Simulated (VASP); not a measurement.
# GaSb (I-4m2) in VASP: a series of runs

The runs below take GaSb through single point, with PBE.

Program: VASP 6.6.1. These are calculated values, not measurements. Logs are shortened: lines on timing, memory, paths and dates and some standing lists are left out, and cuts for length are marked.

### Step 1. The cell of the first run

It takes space group I-4m2 (No. 119, tetragonal). Conventional cell: a = 4.350 Å, b = 4.350 Å, c = 6.251 Å, α = 90.00°, β = 90.00°, γ = 90.00°. Within 3.5 Å of Ga (site symmetry -4m2) lie 4 Sb at 2.68 Å. Within 3.5 Å of Sb (site symmetry -4m2) lie 4 Ga at 2.68 Å.

### Step 2. Single point, PBE (strained cell)

Contents of INCAR:

```
PREC = Accurate
ENCUT = 500
EDIFF = 1E-6
ISMEAR = 0
SIGMA = 0.1
LREAL = F
LASPH = T
NELM = 120
ALGO = Normal
ISIF = 2
LWAVE = F
LCHARG = F
GGA = PE
NBANDS = 16
GGA_COMPAT = F
```

Contents of KPOINTS:

```
regular mesh
0
Gamma
  10 10 10
```

Contents of POSCAR:

```
GaSb
1.0
    0.0000000000      3.0757123652      3.1254208478
    3.0757123652      0.0000000000      3.1254208478
    3.0757123652      3.0757123652      0.0000000000
Ga Sb
1 1
Direct
    0.0000000000      0.0000000000      0.0000000000
    0.2500000000      0.2500000000      0.2500000000
```

Potentials or basis: VASP PAW PBE potentials, release 64 (Ga_d, Sb).

The run is started by

```bash
$ cat potpaw_PBE.64/Ga_d/POTCAR potpaw_PBE.64/Sb/POTCAR > POTCAR
$ mpirun -np 1 vasp_std > vasp.out
```

OUTCAR:

```text
PREC = Accurate
   ENCUT = 500
   EDIFF = 1E-6
   ISMEAR = 0
   LREAL = F
   LASPH = T
   NELM = 120
   ISIF = 2
   GGA = PE

 ion  position               nearest neighbor table
   1  0.000  0.000  0.000-   2 2.68   2 2.68   2 2.68   2 2.68
   2  0.250  0.250  0.250-   1 2.68   1 2.68   1 2.68   1 2.68

  LATTYP: Found a body centered tetragonal cell.
 ALAT       =     4.3497141408
 C/A-ratio  =     1.4370695391

  Lattice vectors:

 A1 = (  -3.0757123652,   0.0000000000,   3.1254208478)
 A2 = (   3.0757123652,   0.0000000000,   3.1254208478)
 A3 = (   0.0000000000,   3.0757123652,  -3.1254208478)

Analysis of symmetry for initial positions (statically):
=====================================================================
 Subroutine PRICEL returns:
 Original cell was already a primitive cell.

 Routine SETGRP: Setting up the symmetry group for a
 body centered tetragonal supercell.

 Subroutine GETGRP returns: Found  8 space group operations
 (whereof  8 operations were pure point group operations)
 out of a pool of 16 trial point group operations.

The static configuration has the point symmetry D_2d.

Analysis of symmetry for dynamics (positions and initial velocities):
=====================================================================
 Subroutine PRICEL returns:
 Original cell was already a primitive cell.

 Routine SETGRP: Setting up the symmetry group for a
 body centered tetragonal supercell.

 Subroutine GETGRP returns: Found  8 space group operations
 (whereof  8 operations were pure point group operations)
 out of a pool of 16 trial point group operations.

The dynamic configuration has the point symmetry D_2d.

 Subroutine INISYM returns: Found  8 space group operations
 (whereof  8 operations are pure point group operations),
 and found     1 'primitive' translations

----------------------------------------------------------------------------------------

                                     Primitive cell

  volume of cell :      59.1330

  direct lattice vectors                    reciprocal lattice vectors
     0.000000000  3.075712365  3.125420848    -0.162563966  0.162563966  0.159978455
     3.075712365  0.000000000  3.125420848     0.162563966 -0.162563966  0.159978455
     3.075712365  3.075712365  0.000000000     0.162563966  0.162563966 -0.159978455

  length of vectors
     4.385004222  4.385004222  4.349714141     0.280084259  0.280084259  0.280084259

  position of ions in fractional coordinates (direct lattice)
     0.000000000  0.000000000  0.000000000
     0.250000000  0.250000000  0.250000000

  ion indices of the primitive-cell ions
   primitive index   ion index
                 1           1
                 2           2

----------------------------------------------------------------------------------------

 KPOINTS: regular mesh

Automatic generation of k-mesh.
 Grid dimensions read from file:
 generate k-points for:   10   10   10

 Generating k-lattice:

  Cartesian coordinates                     Fractional coordinates (reciprocal lattice)
    -0.016256397  0.016256397  0.015997846     0.100000000  0.000000000  0.000000000
     0.016256397 -0.016256397  0.015997846     0.000000000  0.100000000  0.000000000
     0.016256397  0.016256397 -0.015997846    -0.000000000 -0.000000000  0.100000000

  Length of vectors
     0.028008426  0.028008426  0.028008426

  Shift w.r.t. Gamma in fractional coordinates (k-lattice)
     0.000000000  0.000000000  0.000000000

 Subroutine IBZKPT returns following result:
 ===========================================

 Found    102 irreducible k-points:

 Following reciprocal coordinates:
            Coordinates               Weight
  0.000000  0.000000  0.000000      1.000000
  0.100000  0.000000  0.000000      8.000000
  0.200000  0.000000  0.000000      8.000000
  0.300000 -0.000000  0.000000      8.000000
  0.400000  0.000000  0.000000      8.000000
  0.500000  0.000000  0.000000      4.000000
[... 16 lines left out ...]
  0.300000  0.300000  0.000000      2.000000
  0.400000  0.300000  0.000000      8.000000
 [... further k-points ...]
   k-points           NKPTS =    102   k-points in BZ     NKDIM =    102   number of bands    NBANDS=     16
   number of dos      NEDOS =    301   number of ions     NIONS =      2
   total plane-waves  NPLWV =  32768
   dimension x,y,z NGX =    32 NGY =   32 NGZ =   32
   dimension x,y,z NGXF=    64 NGYF=   64 NGZF=   64
   ions per type =               1   1
   NGX,Y,Z   is equivalent  to a cutoff of  12.13, 12.13, 12.23 a.u.
   NGXF,Y,Z  is equivalent  to a cutoff of  24.26, 24.26, 24.46 a.u.
 SYSTEM =  unknown system
   PREC   = accura    normal or accurate (medium, high low for compatibility)
   ISTART =      0    job   : 0-new  1-cont  2-samecut
   ICHARG =      2    charge: 1-file 2-atom 10-const
   ISPIN  =      1    spin polarized calculation?
   LNONCOLLINEAR =      F non collinear calculations
   LSORBIT =      F    spin-orbit coupling
   LASPH  =      T    aspherical Exc in radial PAW
   ENCUT  =  500.0 eV  36.75 Ry    6.06 a.u.   7.99  7.99  7.93*2*pi/ulx,y,z
   NELM   =    120;   NELMIN=  2; NELMDL= -5     # of ELM steps
   EDIFF  = 0.1E-05   stopping-criterion for ELM
   LREAL  =      F    real-space projection
   EDIFFG = 0.1E-04   stopping-criterion for IOM
   NSW    =      0    number of steps for IOM
   IBRION =     -1    ionic relax: 0-MD 1-quasi-New 2-CG
   NFREE  =      0    steps in history (QN), initial steepest desc. (CG)
   ISIF   =      2    stress and relaxation
   ISYM   =      2    0-nonsym 1-usesym 2-fastsym
   POTIM  = 0.5000    time-step for ionic-motion
   TEBEG  =    0.0;   TEEND  =   0.0 temperature during run
   PSTRESS=    0.0 pullay stress
   NELECT =      18.0000    total number of electrons
   NUPDOWN=      -1.0000    fix difference up-down
   EMIN   =  10.00;   EMAX   =-10.00  energy-range for DOS
   EFERMI =   0.00;   METHOD = LEGACY
   ISMEAR =     0;   SIGMA  =   0.10  broadening in eV -4-tet -1-fermi 0-gaus
   EFERMI_NEDOS =   21; number of points for ismear=-14 and -15
   IALGO  =     38    algorithm
   IMIX   =      4    mixing-type and parameters
     AMIX     =   0.40;   BMIX     =  1.00
     AMIX_MAG =   1.60;   BMIX_MAG =  1.00
  volume/ion in A,a.u.               =      29.57       199.52
  Fermi-wavevector in a.u.,A,eV,Ry     =   1.101258  2.081076 16.500722  1.212769
  Thomas-Fermi vector in A             =   2.237682
   LORBIT       =      0    0 simple, 1 ext, 2 COOP (PROOUT), +10 PAW based schemes
   GGA     = PE    functional components
   LHFCALC =     F    Hartree Fock is set to
   AEXX    =    0.0000 exact exchange contribution
   IVDW    =     0    specifies the selected vdW correction
   LEPSILON=     F    determine dielectric tensor
   LRPA    =     F    only Hartree local field effects (RPA)
 non-spin polarized calculation
 Gauss-broadening in eV      SIGMA  =   0.10
  energy-cutoff  :      500.00
  volume of cell :       59.13
 maximum number of plane-waves:      1526
   NGX = 15   NGY = 15   NGZ = 15

 number of electron      18.0000004 magnetization

 Free energy of the ion-electron system (eV)
  ---------------------------------------------------
  ext. energy  EPLUGINS =         0.00000000
  ---------------------------------------------------
  free energy    TOTEN  =        -7.36815928 eV

  energy without entropy =       -7.36799531  energy(sigma->0) =       -7.36807729

 E-fermi :   4.5886     XC(G=0):  -8.9488

 val. band max:        4.5749698659   @ k =   0.0000   0.0000   0.0000
 cond. band min:       4.8793771245   @ k =   0.5000   0.0000   0.0000
 fundamental gap:      0.3044072586
 Fermi energy:         4.5886434046

 k-point     1 :       0.0000    0.0000    0.0000
  band No.  band energies     occupation
      1     -10.4296      2.00000
      2     -10.4274      2.00000
      3     -10.4274      2.00000
      4     -10.3843      2.00000
      5     -10.3822      2.00000
      6      -6.7111      2.00000
[... 8 lines left out ...]
     15      12.9393      0.00000
     16      13.2049      0.00000

 k-point     2 :       0.1000    0.0000    0.0000
  band No.  band energies     occupation
      1     -10.4308      2.00000
      2     -10.4275      2.00000
      3     -10.4263      2.00000
      4     -10.3844      2.00000
      5     -10.3823      2.00000
      6      -6.6124      2.00000
[... 8 lines left out ...]
     15      12.3649      0.00000
     16      12.5702      0.00000

 k-point     3 :       0.2000    0.0000    0.0000
  band No.  band energies     occupation
      1     -10.4366      2.00000
      2     -10.4251      2.00000
      3     -10.4237      2.00000
      4     -10.3847      2.00000
      5     -10.3824      2.00000
      6      -6.3256      2.00000
[... 8 lines left out ...]
     15      12.0113      0.00000
     16      12.1151      0.00000

 k-point     4 :       0.3000   -0.0000    0.0000
  band No.  band energies     occupation
      1     -10.4440      2.00000
      2     -10.4221      2.00000
      3     -10.4207      2.00000
      4     -10.3847      2.00000
      5     -10.3822      2.00000
      6      -5.8881      2.00000
[... 8 lines left out ...]
     15      12.3440      0.00000
     16      12.3500      0.00000

 k-point     5 :       0.4000    0.0000    0.0000
  band No.  band energies     occupation
      1     -10.4499      2.00000
      2     -10.4200      2.00000
      3     -10.4186      2.00000
      4     -10.3845      2.00000
      5     -10.3818      2.00000
      6      -5.4096      2.00000
[... 8 lines left out ...]
     15      13.2739      0.00000
     16      13.3524      0.00000

 k-point     6 :       0.5000    0.0000    0.0000
  band No.  band energies     occupation
      1     -10.4522      2.00000
      2     -10.4192      2.00000
      3     -10.4179      2.00000
      4     -10.3843      2.00000
      5     -10.3815      2.00000
      6      -5.1684      2.00000
[... 8 lines left out ...]
     15      14.2688      0.00000
     16      14.3625      0.00000

 k-point     7 :       0.1000    0.1000    0.0000
  band No.  band energies     occupation
      1     -10.4338      2.00000
      2     -10.4253      2.00000
      3     -10.4253      2.00000
      4     -10.3840      2.00000
      5     -10.3828      2.00000
      6      -6.5815      2.00000
[... 8 lines left out ...]
     15      11.5433      0.00000
     16      13.3284      0.00000

 k-point     8 :       0.2000    0.1000    0.0000
  band No.  band energies     occupation
      1     -10.4385      2.00000
      2     -10.4235      2.00000
      3     -10.4227      2.00000
      4     -10.3838      2.00000
      5     -10.3835      2.00000
      6      -6.3583      2.00000
[... 8 lines left out ...]
     15      11.9392      0.00000
     16      12.9927      0.00000

 k-point     9 :       0.3000    0.1000    0.0000
  band No.  band energies     occupation
      1     -10.4446      2.00000
      2     -10.4214      2.00000
      3     -10.4197      2.00000
      4     -10.3838      2.00000
      5     -10.3837      2.00000
      6      -5.9680      2.00000
[... 8 lines left out ...]
     15      12.4808      0.00000
     16      13.0140      0.00000
[... 172 lines left out ...]
 k-point    19 :       0.5000    0.2000    0.0000
  band No.  band energies     occupation
      1     -10.4565      2.00000
      2     -10.4157      2.00000
      3     -10.4134      2.00000
      4     -10.3851      2.00000
      5     -10.3834      2.00000
      6      -4.9923      2.00000
[... 8 lines left out ...]
     15      14.3079      0.00000
     16      14.3925      0.00000

 k-point    20 :      -0.4000    0.2000    0.0000
  band No.  band energies     occupation
      1     -10.4559      2.00000
      2     -10.4162      2.00000
      3     -10.4141      2.00000
      4     -10.3846      2.00000
      5     -10.3837      2.00000
      6      -4.9133      2.00000
[... 8 lines left out ...]
     15      12.9259      0.00000
     16      13.9389      0.00000

 k-point    21 :      -0.3000    0.2000    0.0000
  band No.  band energies     occupation
      1     -10.4524      2.00000
      2     -10.4174      2.00000
      3     -10.4164      2.00000
      4     -10.3858      2.00000
      5     -10.3825      2.00000
      6      -5.2606      2.00000
[... 8 lines left out ...]
     15      12.9550      0.00000
     16      14.4656      0.00000

 k-point    22 :      -0.2000    0.2000    0.0000
  band No.  band energies     occupation
      1     -10.4469      2.00000
      2     -10.4196      2.00000
      3     -10.4196      2.00000
      4     -10.3861      2.00000
      5     -10.3819      2.00000
      6      -5.7261      2.00000
[... 8 lines left out ...]
     15      13.2402      0.00000
     16      13.7686      0.00000

 k-point    23 :       0.3000    0.3000    0.0000
  band No.  band energies     occupation
      1     -10.4558      2.00000
      2     -10.4134      2.00000
      3     -10.4134      2.00000
      4     -10.3880      2.00000
      5     -10.3820      2.00000
      6      -5.5983      2.00000
[... 8 lines left out ...]
     15      14.3162      0.00000
     16      14.3388      0.00000

 k-point    24 :       0.4000    0.3000    0.0000
  band No.  band energies     occupation
      1     -10.4601      2.00000
      2     -10.4113      2.00000
      3     -10.4107      2.00000
      4     -10.3889      2.00000
      5     -10.3818      2.00000
      6      -5.1972      2.00000
[... 8 lines left out ...]
     15      14.7703      0.00000
     16      14.8207      0.00000

 [... further k-points ...]

------------------------ aborting loop because EDIFF is reached ----------------------------------------

  FORCE on cell =-STRESS in cart. coord.  units (eV):
  Direction    XX          YY          ZZ          XY          YZ          ZX
  --------------------------------------------------------------------------------------
  -------------------------------------------------------------------------------------
  Total        0.3474467      0.3474467      0.0933674      0.0000000      0.0000000      0.0000000
  in kB        9.4138850      9.4138850      2.5297393      0.0000000      0.0000000      0.0000000
  external PRESSURE =       7.1191698 kB  Pullay stress =       0.0000000 kB

 VOLUME and BASIS-vectors are now :
 -----------------------------------------------------------------------------
  energy-cutoff  :      500.00
  volume of cell :       59.13
      direct lattice vectors                 reciprocal lattice vectors
     0.000000000  3.075712365  3.125420848    -0.162563966  0.162563966  0.159978455
     3.075712365  0.000000000  3.125420848     0.162563966 -0.162563966  0.159978455
     3.075712365  3.075712365  0.000000000     0.162563966  0.162563966 -0.159978455

 POSITION                                       TOTAL-FORCE (eV/Angst)
 -----------------------------------------------------------------------------------
      0.00000      0.00000      0.00000         0.000000     -0.000000      0.000000
      1.53786      1.53786      1.56271        -0.000000      0.000000     -0.000000
 -----------------------------------------------------------------------------------
    total drift:                                0.000001      0.000001     -0.000000

  FREE ENERGIE OF THE ION-ELECTRON SYSTEM (eV)
  ---------------------------------------------------
  free  energy   TOTEN  =        -7.3681592786 eV

  energy  without entropy=       -7.3679953079  energy(sigma->0) =       -7.36807729
```

Wall time 70 s (1 thread of Intel Xeon 8481C, shared host); peak memory 0.24 GiB.

Results:

| Item | Value |
| --- | --- |
| Free energy | -7.3682 eV |
| Pressure | 0.7 GPa |
| Band gap on the k mesh | zero (filled and empty bands touch) |

Stress tensor (GPa, compression positive):
```
0.94 0.00 0.00
0.00 0.94 0.00
0.00 0.00 0.25
```

Caveat: the cell differs from its parent crystal (strained cell); semilocal functionals underestimate gaps, and a narrow one can read as zero; spin-orbit coupling is left out, which moves the levels of the heavy elements.

### Step 3. Single point, PBE (strained cell)

Contents of INCAR:

```
ALGO = Normal
EDIFF = 1E-6
ENCUT = 500
GGA = PE
GGA_COMPAT = F
ISIF = 2
ISMEAR = 0
LASPH = T
LCHARG = T
LELF = T
LREAL = F
LVHAR = T
LWAVE = F
NBANDS = 16
NELM = 120
PREC = Accurate
SIGMA = 0.1
```

Contents of KPOINTS:

```
k-points
0
Gamma
  10 10 10
```

Contents of POSCAR:

```
GaSb
1.0
    0.0000000000      3.0757123652      3.1296073909
    3.0757123652      0.0000000000      3.1296073909
    3.0757123652      3.0757123652      0.0000000000
Ga Sb
1 1
Direct
    0.0000000000      0.0000000000      0.0000000000
    0.2500000000      0.2500000000      0.2500000000
```

Potentials or basis: VASP PAW PBE potentials, release 64 (Ga_d, Sb).

The run is started by

```bash
$ cat potpaw_PBE.64/Ga_d/POTCAR potpaw_PBE.64/Sb/POTCAR > POTCAR
$ mpirun -np 1 vasp_std > vasp.out
```

It took 71 s on 1 thread of Intel Xeon 8481C, shared host; peak memory 0.24 GiB.

The run converged. Its results:

| Item | Value |
| --- | --- |
| Free energy | -7.3683 eV |
| Pressure | 0.6 GPa |
| Band gap on the k mesh | zero (filled and empty bands touch) |

Stress tensor (GPa, compression positive):
```
0.90 0.00 0.00
0.00 0.90 0.00
0.00 0.00 0.15
```

Levels at points of the mesh, in eV from the Fermi level:
| k point | band 7 | band 8 | band 9 | band 10 | band 11 | band 12 |
| --- | --- | --- | --- | --- | --- | --- |
| (0.00, 0.00, 0.00) | -0.25 | -0.11 | -0.01 | -0.01 | 2.72 | 2.72 |
| (0.50, 0.00, 0.00) | -6.25 | -1.21 | -1.08 | 0.29 | 3.66 | 3.75 |
| (0.50, 0.50, 0.00) | -6.76 | -2.44 | -2.44 | 0.98 | 1.34 | 8.41 |
| (0.50, 0.00, 0.50) | -6.68 | -2.54 | -2.53 | 0.85 | 1.24 | 8.40 |

Caveat: the cell differs from its parent crystal (strained cell); semilocal functionals underestimate gaps, and a narrow one can read as zero; spin-orbit coupling is left out, which moves the levels of the heavy elements.

The gap in the log of VASP goes by the Fermi energy; the results here count the filled bands.